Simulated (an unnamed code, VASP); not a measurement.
# MgSiC2 in VASP and in the unnamed code

INCAR

```
SYSTEM = MgSiC2
ALGO = Normal
EDIFF = 1E-6
EDIFFG = -0.04
ENCUT = 600
GGA = PE
IBRION = 2
ISIF = 3
ISMEAR = 0
LASPH = .True.
LCHARG = .False.
LREAL = .False.
LWAVE = .False.
NELM = 60
NSW = 90
PREC = Accurate
SIGMA = 0.1
```

The input KPOINTS:

```
k-points
0
Gamma
  6 6 6
  0 0 0
```

Contents of POSCAR:

```
MgSiC2
1.0
    1.6433356400      0.9487802700      5.3691520800
   -1.6433356400      0.9487802700      5.3691520800
    0.0000000000     -1.8975605400      5.3691520800
Mg Si C
1 1 2
Direct
    0.5000000000      0.5000000000      0.5000000000
    0.0000000000      0.0000000000      0.0000000000
    0.2550981000      0.2550981000      0.2550981000
    0.7449019000      0.7449019000      0.7449019000
```

Input for the unnamed code:

```yaml
crystal:
  lattice:
    - [1.64333564, 0.94878027, 5.36915208]
    - [-1.64333564, 0.94878027, 5.36915208]
    - [0.0, -1.89756054, 5.36915208]
  atoms:
    - { symbol: Mg, position: [0.5, 0.5, 0.5] }
    - { symbol: Si, position: [0.0, 0.0, 0.0] }
    - { symbol: C, position: [0.2550981, 0.2550981, 0.2550981] }
    - { symbol: C, position: [0.7449019, 0.7449019, 0.7449019] }
basis:
  ecutwfc: 420
kpoints:
  mp_grid: { grid: [6, 6, 6] }
hamiltonian:
  xc: pbe
scf:
  occupations: { method: gaussian, width: 0.1 }
  lower_state_search: "off"
output:
  forces: true
  stress: true
  eigenvalues: true
relax:
  adjacent_minimum: "off"
  f_tol: 0.04
  max_steps: 70
  cell: { stress_tol: 0.4 }
```

Change from the starting cell: species swapped into the YScS2 type (R-3m, No. 166).

Alike in both runs: task relaxation of cell and atoms; functional PBE; k mesh 6 × 6 × 6; occupations gaussian, width 0.1 eV; no spin polarisation.

|  | VASP | unnamed code |
| --- | --- | --- |
| version | VASP 6.6.1 | unnamed code |
| potentials or method | VASP PAW PBE potentials, release 64 (Mg, Si, C), cutoff 600 eV | scalar-relativistic, plane waves, PAW |
| valence electrons in the cell | 14 | 22 |

|  | VASP | unnamed code | unnamed code less VASP |
| --- | --- | --- | --- |
| gap on the k mesh at the Fermi level, each at its own relaxed structure (eV) | none | none | - |
| relaxed volume (Å³/atom) | 10.06 | 10.07 | +0.009 |
| relaxed cell length with the largest relative difference (Å) | 5.425 | 5.427 | +0.0022 |

A gap of «none» marks a metal or a gap that the smearing closes. VASP's potentials hold 14 valence electrons a cell and the unnamed code's 22, so a difference there can come from the potentials and not from the codes.

The k mesh is coarse, so the values compare programs but aren't converged. Noted on VASP's run: the volume moved by over 15 %.

Cost of the runs:

- unnamed code: 11 s of wall time on 1 thread of an Arm Neoverse V1, started by `dft run input.yaml --threads 1 --pin off --max-ram 2048MiB --backend cpu --events-out ev --progress --plain --runs-dir out`.

Each run was timed once on a host shared with other jobs, which can slow it. The unnamed code's time covers its whole relaxation, of 6 steps. The unnamed code was a development build.
